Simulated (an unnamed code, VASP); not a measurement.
Two plane-wave programs on BN

```xyz
2
Lattice="0.0214 1.7845 1.7845 1.7845 0.0214 1.7845 1.7845 1.7845 0.0214" Properties=species:S:1:pos:R:3 pbc="T T T"
B     0.0008    0.0008    0.0008
N     0.8968    0.8968    0.8968
```

Change from the starting cell: strained cell.

Alike in both runs: functional LDA; k mesh 9 × 9 × 9; occupations gaussian, width 0.02 eV; no spin polarisation.

The unnamed code relaxed the structure, and its values are those at the end. VASP's run is a single point on that final structure, the one shown.

|  | VASP | unnamed code |
| --- | --- | --- |
| version | VASP 6.6.1 | unnamed code |
| potentials or method | VASP PAW LDA potentials, release 64 (B_h, N_h) | scalar-relativistic, plane waves, PAW |
| plane-wave cutoff (eV) | 1330 | 420 |
| valence electrons in the cell | 8 | 8 |

```tsv
	VASP	unnamed code	unnamed code less VASP
gap on the k mesh at the Fermi level (eV)	4.53	4.53	+0.005
least direct gap on the mesh (eV)	8.53	8.53	+0.001
pressure (GPa)	12.7	11.7	-1.06
```

The unnamed code warns that its potentials were made for another functional, while VASP's fit it. LDA's correlation is that of Perdew and Zunger in VASP and of Perdew and Wang (1992) in the unnamed code. The unnamed code's warnings: stress scf threshold loose.

How long it took:

- unnamed code: 0.9 s of wall time on 4 threads of an Intel Xeon 6975P-C (Granite Rapids), started by `dft run input.yaml --threads 4 --pin off --max-ram 10240MiB --backend cpu --events-out ev --progress --plain --runs-dir out`.

Each time is that of a single run on a host shared with other jobs, which can slow it. The unnamed code's time covers its whole relaxation, of 4 steps. The unnamed code was a development build. These times show the scale of the cost.
